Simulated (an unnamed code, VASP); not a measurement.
# Two plane-wave programs on SiO2

```
Si O
1.0
     5.02082    0.00000    0.00000
    -2.51041    4.34816    0.00000
     0.00000    0.00000   11.01855
Si O
6 12
Direct
  0.00000 0.47647 0.16667
  0.52353 0.52353 0.00000
  0.47647 0.00000 0.33333
  0.00000 0.47647 0.66667
  0.52353 0.52353 0.50000
  0.47647 0.00000 0.83333
  0.15858 0.74414 0.26943
  0.58556 0.84142 0.43609
  0.25586 0.41444 0.10276
  0.41444 0.25586 0.39724
  0.84142 0.58556 0.06391
  0.74414 0.15858 0.23057
  0.15858 0.74414 0.76943
  0.58556 0.84142 0.93609
  0.25586 0.41444 0.60276
  0.41444 0.25586 0.89724
  0.84142 0.58556 0.56391
  0.74414 0.15858 0.73057
```

Alike in both runs: functional PBE; k mesh 2 × 2 × 1; no spin polarisation.

The unnamed code relaxed the structure, and its values are those at the end. VASP's run is a single point on that final structure, the one shown.

```csv
,VASP,unnamed code
version,VASP 6.6.1,unnamed code
potentials or method,"VASP PAW PBE potentials, release 64 (Si, O), cutoff 600 eV",plane-wave PAW DFT
occupations,"gaussian, width 0.01 eV",fixed
valence electrons in the cell,96,96
```

```csv
,VASP,unnamed code,unnamed code less VASP
gap on the k mesh at the Fermi level (eV),5.69,5.70,+0.003
rms of the force components (eV/Å),0.007,0.004,-0.0033
```

The k mesh is coarse, so the values compare programs but aren't converged.

Run times:

|  | unnamed code | VASP |
| --- | --- | --- |
| wall time | 0.89 s | not given |
| run on | 8 threads | 1 core |
| processor | Arm Neoverse V2 | Intel Xeon 8259CL |
| launch command | `dft run input.yaml --threads 8 --pin off --max-ram 19783MiB --backend cpu --events-out ev --progress --plain --runs-dir out` | `mpirun -np 1 vasp_std > vasp.out` |

Each time is that of a single run on a shared host, so it is rough. The unnamed code's time covers its whole relaxation, of 2 steps. The unnamed code was a development build.
